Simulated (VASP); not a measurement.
# MoH6 (P4/mmm) in VASP: a series of runs

Runs on MoH6. Level: PBE. Tasks: relaxation of cell and atoms, single point.

Everything below comes from runs of VASP 6.6.1. Logs are shortened: lines on timing, memory, paths and dates and some standing lists are left out, and cuts for length are marked.

### Step 1. The cell of the first run

It takes space group P4/mmm (No. 123, tetragonal). Conventional cell: a = 3.789 Å, b = 3.789 Å, c = 7.579 Å, α = 90.00°, β = 90.00°, γ = 90.00°. H (site symmetry mmm) has 2 Mo at 1.89 Å within 2.5 Å. Within 3.5 Å of H (site symmetry mmm) lie 8 H at 2.68 Å. Within 2.5 Å of H (site symmetry 4mm) lie 1 Mo at 1.89 Å. Within 2.5 Å of Mo (site symmetry 4/mmm) lie 6 H at 1.89 Å.

### Step 2. Relaxation of cell and atoms, PBE (atoms taken out)

Input file INCAR:

```
SYSTEM = MoH6
ALGO = Normal
EDIFF = 1E-6
EDIFFG = -0.04
ENCUT = 600
GGA = PE
IBRION = 2
ISIF = 3
ISMEAR = 0
LASPH = .TRUE.
LCHARG = .FALSE.
LREAL = .FALSE.
LWAVE = .FALSE.
NELM = 80
NSW = 90
PREC = Accurate
SIGMA = 0.1
```

Input file KPOINTS:

```
k-points
0
G
  4 4 2
  0 0 0
```

Input file POSCAR:

```
MoH6
1.0
    3.7893134100      0.0000000000      0.0000000000
    0.0000000000      3.7893134100      0.0000000000
    0.0000000000      0.0000000000      7.5786268200
H Mo
6 1
Direct
    0.5000000000      0.0000000000      0.0000000000
    0.5000000000      0.0000000000      0.5000000000
    0.0000000000      0.5000000000      0.0000000000
    0.0000000000      0.5000000000      0.5000000000
    0.0000000000      0.0000000000      0.2500000000
    0.0000000000      0.0000000000      0.7500000000
    0.0000000000      0.0000000000      0.0000000000
```

Potentials or basis: VASP PAW PBE potentials, release 64 (H, Mo_sv).

Run with:

```console
> cat potpaw_PBE.64/H/POTCAR potpaw_PBE.64/Mo_sv/POTCAR > POTCAR
> mpirun -np 1 vasp_std > vasp.out
```

OUTCAR:

```text
SYSTEM = MoH6
   EDIFF = 1E-6
   EDIFFG = -0.04
   ENCUT = 600
   GGA = PE
   IBRION = 2
   ISIF = 3
   ISMEAR = 0
   LASPH = .TRUE.
   LREAL = .FALSE.
   NELM = 80
   NSW = 90
   PREC = Accurate

 ion  position               nearest neighbor table
   1  0.500  0.000  0.000-   7 1.89   7 1.89
   2  0.500  0.000  0.500-
   3  0.000  0.500  0.000-   7 1.89   7 1.89
   4  0.000  0.500  0.500-
   5  0.000  0.000  0.250-   7 1.89
   6  0.000  0.000  0.750-   7 1.89
   7  0.000  0.000  0.000-   1 1.89   3 1.89   5 1.89   6 1.89   3 1.89   1 1.89

  LATTYP: Found a simple tetragonal cell.
 ALAT       =     3.7893134100
 C/A-ratio  =     2.0000000000

  Lattice vectors:

 A1 = (   3.7893134100,   0.0000000000,   0.0000000000)
 A2 = (   0.0000000000,   3.7893134100,   0.0000000000)
 A3 = (   0.0000000000,   0.0000000000,   7.5786268200)

Analysis of symmetry for initial positions (statically):
=====================================================================
 Subroutine PRICEL returns:
 Original cell was already a primitive cell.

 Routine SETGRP: Setting up the symmetry group for a
 simple tetragonal supercell.

 Subroutine GETGRP returns: Found 16 space group operations
 (whereof 16 operations were pure point group operations)
 out of a pool of 16 trial point group operations.

The static configuration has the point symmetry D_4h.

Analysis of symmetry for dynamics (positions and initial velocities):
=====================================================================
 Subroutine PRICEL returns:
 Original cell was already a primitive cell.

 Routine SETGRP: Setting up the symmetry group for a
 simple tetragonal supercell.

 Subroutine GETGRP returns: Found 16 space group operations
 (whereof 16 operations were pure point group operations)
 out of a pool of 16 trial point group operations.

The dynamic configuration has the point symmetry D_4h.

 Subroutine INISYM returns: Found 16 space group operations
 (whereof 16 operations are pure point group operations),
 and found     1 'primitive' translations

----------------------------------------------------------------------------------------

                                     Primitive cell

  volume of cell :     108.8207

  direct lattice vectors                    reciprocal lattice vectors
     3.789313410  0.000000000  0.000000000     0.263900050  0.000000000  0.000000000
     0.000000000  3.789313410  0.000000000     0.000000000  0.263900050  0.000000000
     0.000000000  0.000000000  7.578626820     0.000000000  0.000000000  0.131950025

  length of vectors
     3.789313410  3.789313410  7.578626820     0.263900050  0.263900050  0.131950025

  position of ions in fractional coordinates (direct lattice)
     0.500000000  0.000000000  0.000000000
     0.500000000  0.000000000  0.500000000
     0.000000000  0.500000000  0.000000000
     0.000000000  0.500000000  0.500000000
     0.000000000  0.000000000  0.250000000
     0.000000000  0.000000000  0.750000000
     0.000000000  0.000000000  0.000000000

  ion indices of the primitive-cell ions
   primitive index   ion index
                 1           1
                 2           2
                 3           3
                 4           4
                 5           5
                 6           6
                 7           7

----------------------------------------------------------------------------------------

 KPOINTS: k-points

Automatic generation of k-mesh.
 Grid dimensions read from file:
 generate k-points for:    4    4    2

 Generating k-lattice:

  Cartesian coordinates                     Fractional coordinates (reciprocal lattice)
     0.065975013  0.000000000  0.000000000     0.250000000  0.000000000  0.000000000
     0.000000000  0.065975013  0.000000000     0.000000000  0.250000000  0.000000000
     0.000000000  0.000000000  0.065975013     0.000000000  0.000000000  0.500000000

  Length of vectors
     0.065975013  0.065975013  0.065975013

  Shift w.r.t. Gamma in fractional coordinates (k-lattice)
     0.000000000  0.000000000  0.000000000

 Subroutine IBZKPT returns following result:
 ===========================================

 Found     12 irreducible k-points:

 Following reciprocal coordinates:
            Coordinates               Weight
  0.000000  0.000000  0.000000      1.000000
  0.250000  0.000000  0.000000      4.000000
  0.500000  0.000000  0.000000      2.000000
  0.250000  0.250000  0.000000      4.000000
  0.500000  0.250000  0.000000      4.000000
  0.500000  0.500000  0.000000      1.000000
  0.000000  0.000000  0.500000      1.000000
  0.250000  0.000000  0.500000      4.000000
  0.500000  0.000000  0.500000      2.000000
  0.250000  0.250000  0.500000      4.000000
  0.500000  0.250000  0.500000      4.000000
  0.500000  0.500000  0.500000      1.000000
   k-points           NKPTS =     12   k-points in BZ     NKDIM =     12   number of bands    NBANDS=     14
   number of dos      NEDOS =    301   number of ions     NIONS =      7
   total plane-waves  NPLWV =  57600
   dimension x,y,z NGX =    30 NGY =   30 NGZ =   64
   dimension x,y,z NGXF=    60 NGYF=   60 NGZF=  128
   ions per type =               6   1
   NGX,Y,Z   is equivalent  to a cutoff of  13.16, 13.16, 14.04 a.u.
   NGXF,Y,Z  is equivalent  to a cutoff of  26.32, 26.32, 28.08 a.u.
 SYSTEM =  MoH6
   PREC   = accura    normal or accurate (medium, high low for compatibility)
   ISTART =      0    job   : 0-new  1-cont  2-samecut
   ICHARG =      2    charge: 1-file 2-atom 10-const
   ISPIN  =      1    spin polarized calculation?
   LNONCOLLINEAR =      F non collinear calculations
   LSORBIT =      F    spin-orbit coupling
   LASPH  =      T    aspherical Exc in radial PAW
   ENCUT  =  600.0 eV  44.10 Ry    6.64 a.u.   7.57  7.57 15.14*2*pi/ulx,y,z
   NELM   =     80;   NELMIN=  2; NELMDL= -5     # of ELM steps
   EDIFF  = 0.1E-05   stopping-criterion for ELM
   LREAL  =      F    real-space projection
   EDIFFG = -.4E-01   stopping-criterion for IOM
   NSW    =     90    number of steps for IOM
   IBRION =      2    ionic relax: 0-MD 1-quasi-New 2-CG
   NFREE  =      1    steps in history (QN), initial steepest desc. (CG)
   ISIF   =      3    stress and relaxation
   ISYM   =      2    0-nonsym 1-usesym 2-fastsym
   POTIM  = 0.5000    time-step for ionic-motion
   TEBEG  =    0.0;   TEEND  =   0.0 temperature during run
   PSTRESS=    0.0 pullay stress
   NELECT =      20.0000    total number of electrons
   NUPDOWN=      -1.0000    fix difference up-down
   EMIN   =  10.00;   EMAX   =-10.00  energy-range for DOS
   EFERMI =   0.00;   METHOD = LEGACY
   ISMEAR =     0;   SIGMA  =   0.10  broadening in eV -4-tet -1-fermi 0-gaus
   EFERMI_NEDOS =   21; number of points for ismear=-14 and -15
   IALGO  =     38    algorithm
   IMIX   =      4    mixing-type and parameters
     AMIX     =   0.40;   BMIX     =  1.00
     AMIX_MAG =   1.60;   BMIX_MAG =  1.00
  volume/ion in A,a.u.               =      15.55       104.91
  Fermi-wavevector in a.u.,A,eV,Ry     =   0.930781  1.758922 11.787459  0.866354
  Thomas-Fermi vector in A             =   2.057206
   LORBIT       =      0    0 simple, 1 ext, 2 COOP (PROOUT), +10 PAW based schemes
   GGA     = PE    functional components
   LHFCALC =     F    Hartree Fock is set to
   AEXX    =    0.0000 exact exchange contribution
   IVDW    =     0    specifies the selected vdW correction
   LEPSILON=     F    determine dielectric tensor
   LRPA    =     F    only Hartree local field effects (RPA)
 conjugate gradient relaxation of ions
 non-spin polarized calculation
 Gauss-broadening in eV      SIGMA  =   0.10
  energy-cutoff  :      600.00
  volume of cell :      108.82
 maximum number of plane-waves:      3679
   NGX = 15   NGY = 15   NGZ = 31

--------------------------------------- Ionic step        1  -------------------------------------------

 number of electron      20.0000006 magnetization

 Free energy of the ion-electron system (eV)
  ---------------------------------------------------
  ext. energy  EPLUGINS =         0.00000000
  ---------------------------------------------------
  free energy    TOTEN  =       -20.30685394 eV

  energy without entropy =      -20.24660274  energy(sigma->0) =      -20.27672834

------------------------ aborting loop because EDIFF is reached ----------------------------------------

  FORCE on cell =-STRESS in cart. coord.  units (eV):
  Direction    XX          YY          ZZ          XY          YZ          ZX
  --------------------------------------------------------------------------------------
  -------------------------------------------------------------------------------------
  Total       -6.2891844     -6.2891844     -4.6674524      0.0000000      0.0000000     -0.0000000
  in kB      -92.5962366    -92.5962366    -68.7193277      0.0000000      0.0000000     -0.0000000
  external PRESSURE =     -84.6372670 kB  Pullay stress =       0.0000000 kB
[... 104 lines left out ...]
  FREE ENERGIE OF THE ION-ELECTRON SYSTEM (eV)
  ---------------------------------------------------
  free  energy   TOTEN  =       -21.1896948510 eV

  energy  without entropy=      -21.1472844808  energy(sigma->0) =      -21.16848967

 E-fermi :  -0.2881     XC(G=0):  -8.3071

 val. band max:       -0.3231408049   @ k =   0.2500   0.2500   0.5000
 cond. band min:      -0.2755017177   @ k =   0.5000   0.2500   0.5000
 fundamental gap:      0.0476390872
 Fermi energy:        -0.2881335993

 k-point     1 :       0.0000    0.0000    0.0000
  band No.  band energies     occupation
      1     -61.5069      2.00000
      2     -35.5241      2.00000
      3     -35.5135      2.00000
      4     -35.5135      2.00000
      5      -6.9814      2.00000
      6      -5.7145      2.00000
      7      -5.7085      2.00000
      8      -1.5554      2.00000
      9      -0.5711      1.99994
     10       0.2445      0.00000
     11       0.2445      0.00000
     12       0.6293      0.00000
     13       1.6716      0.00000
     14       6.6863      0.00000
[... 171 lines left out ...]
 k-point    12 :       0.5000    0.5000    0.5000
  band No.  band energies     occupation
      1     -61.4958      2.00000
      2     -35.6183      2.00000
      3     -35.6183      2.00000
      4     -35.5126      2.00000
      5      -3.2799      2.00000
      6      -2.1589      2.00000
      7      -2.0422      2.00000
      8      -2.0422      2.00000
      9      -1.6166      2.00000
     10      -1.6166      2.00000
     11      -1.5216      2.00000
     12       0.3192      0.00000
     13       0.3192      0.00000
     14       0.4880      0.00000

[... ionic steps 4 to 28 ...]

--------------------------------------- Ionic step       29  -------------------------------------------

 number of electron      20.0000000 magnetization

------------------------ aborting loop because EDIFF is reached ----------------------------------------

  FORCE on cell =-STRESS in cart. coord.  units (eV):
  Direction    XX          YY          ZZ          XY          YZ          ZX
  --------------------------------------------------------------------------------------
  -------------------------------------------------------------------------------------
  Total        0.2269708      0.2269708     -0.5287108      0.0000000      0.0000000     -0.0000000
  in kB        6.8650046      6.8650046    -15.9914915      0.0000000      0.0000000     -0.0000000
  external PRESSURE =      -0.7538275 kB  Pullay stress =       0.0000000 kB
[... 67 lines left out ...]
  energy  without entropy=      -23.2734409056  energy(sigma->0) =      -23.28559335

--------------------------------------- Ionic step       31  -------------------------------------------

 number of electron      19.9999999 magnetization

 Free energy of the ion-electron system (eV)
  ---------------------------------------------------
  ext. energy  EPLUGINS =         0.00000000
  ---------------------------------------------------
  free energy    TOTEN  =       -23.30051630 eV

  energy without entropy =      -23.27700685  energy(sigma->0) =      -23.28876157

 E-fermi :   2.2865     XC(G=0):  -9.5660

 val. band max:        2.2669735698   @ k =   0.5000   0.2500   0.0000
 cond. band min:       2.2875716712   @ k =   0.5000   0.2500   0.0000
 fundamental gap:      0.0205981014
 Fermi energy:         2.2864589726

 k-point     1 :       0.0000    0.0000    0.0000
  band No.  band energies     occupation
      1     -58.6193      2.00000
      2     -32.7526      2.00000
      3     -32.6738      2.00000
      4     -32.6738      2.00000
      5      -8.0225      2.00000
      6      -4.4464      2.00000
      7      -3.8789      2.00000
      8       2.8326      0.00000
      9       2.8326      0.00000
     10       3.3852      0.00000
     11       3.5171      0.00000
     12       3.7661      0.00000
     13       3.7726      0.00000
     14       7.1350      0.00000
[... 219 lines left out ...]
  FREE ENERGIE OF THE ION-ELECTRON SYSTEM (eV)
  ---------------------------------------------------
  free  energy   TOTEN  =       -23.3005162975 eV

  energy  without entropy=      -23.2770068516  energy(sigma->0) =      -23.28876157

 reached required accuracy - stopping structural energy minimisation
```

Run time: 7.1 min. Hardware: 1 thread of Intel Xeon Platinum 8488C (Sapphire Rapids), shared host; peak memory 0.25 GiB.

Results:

| Quantity | Value |
| --- | --- |
| Free energy | -23.3005 eV |
| Relaxed volume | 7.57 Å³/atom |
| Relaxed cell | a = 3.449 Å, b = 3.449 Å, c = 4.453 Å, α = 90.00°, β = 90.00°, γ = 90.00° |
| Space group after relaxing (to 0.1 Å) | P4/mmm (No. 123) |
| Energy gained by relaxing | 427.7 meV/atom |
| Ionic steps | 31 |
| Pressure after relaxing | -0.2 GPa |
| Largest force after relaxing | 0.007 eV/Å |
| Band gap on the k mesh | zero (bands 10 and 11 overlap by 2.64 eV) |

Forces on the atoms (eV/Å):
```
H    0.000  0.000  0.000
H    0.000  0.000  0.000
H    0.000  0.000  0.000
H    0.000  0.000  0.000
H    0.000  0.000 -0.007
H    0.000  0.000  0.007
Mo   0.000  0.000  0.000
```

Step by step:
```
step  energy change (eV)  largest force (eV/Å)  pressure (GPa)  volume (Å³)
   1              0.0000                0.3348           -8.46       108.82
   2             -0.5922                0.3071           -6.12        96.39
   3             -0.8828                1.1195           -1.92        85.37
   4             -0.8986                1.4168           -0.12        82.14
   5             -1.0454                0.5169            0.64        77.83
   6             -1.0465                0.4389            0.78        77.38
   7             -1.1117                0.3299           -0.43        77.63
   8             -1.2581                0.0334           -3.64        78.29
   9             -1.3242                0.4628           -8.66        78.99
  10             -1.3370                0.1582           -6.28        78.74
  11             -1.3678                0.1482           -6.35        78.20
  12             -1.4557                0.1188           -6.57        76.57
  13             -1.6014                0.0191           -6.88        73.20
  14             -1.9332                1.0984           -7.73        66.12
  15             -1.7811                5.7028           13.60        50.51
  16             -1.6473                2.6745           -3.95        64.18
  17             -2.1680                3.9330           -2.03        57.53
  18             -2.2660                3.4630            3.19        54.07
  19             -2.2310                3.1524            7.38        52.30
  20             -2.1664                2.2293            9.98        51.41
  21             -1.2788               14.6505            4.51        55.72
  22             -2.3679                2.3028            6.01        52.82
  23             -2.7046                0.5735           -3.38        57.47
  24             -2.7365                0.2402           -5.89        59.22
  25             -2.8806                0.1649           -4.85        57.26
  26             -2.9539                0.4767           -3.39        55.49
  27             -2.8943                0.8706            1.64        51.96
  28             -2.9666                0.6203           -2.26        54.53
  29             -2.9869                0.3648           -0.08        52.97
  30             -2.9909                0.0573           -0.80        53.40
  31             -2.9937                0.0073           -0.16        52.98
```

Final structure:
```cif
data_structure
_symmetry_space_group_name_H-M 'P 1'
_symmetry_Int_Tables_number 1
_cell_length_a 3.4491
_cell_length_b 3.4491
_cell_length_c 4.4533
_cell_angle_alpha 90.000
_cell_angle_beta 90.000
_cell_angle_gamma 90.000
_cell_volume 52.98
loop_
_atom_site_label
_atom_site_type_symbol
_atom_site_fract_x
_atom_site_fract_y
_atom_site_fract_z
_atom_site_occupancy
H1 H 0.50000 0.00000 0.00000 1
H2 H 0.50000 0.00000 0.50000 1
H3 H 0.00000 0.50000 0.00000 1
H4 H 0.00000 0.50000 0.50000 1
H5 H 0.00000 0.00000 0.39743 1
H6 H 0.00000 0.00000 0.60257 1
Mo1 Mo 0.00000 0.00000 0.00000 1
```

Caveat: the k points lie up to 0.71 Å⁻¹ apart in the final cell, too coarse for converged energies and pressures of a metal; the cell differs from its parent crystal (atoms taken out); the volume moved by over 15 % at a fixed basis, so the end points are rough.

(Part 1 of 2 ends here.)

The gap in the log of VASP goes by the Fermi energy; the results here count the filled bands.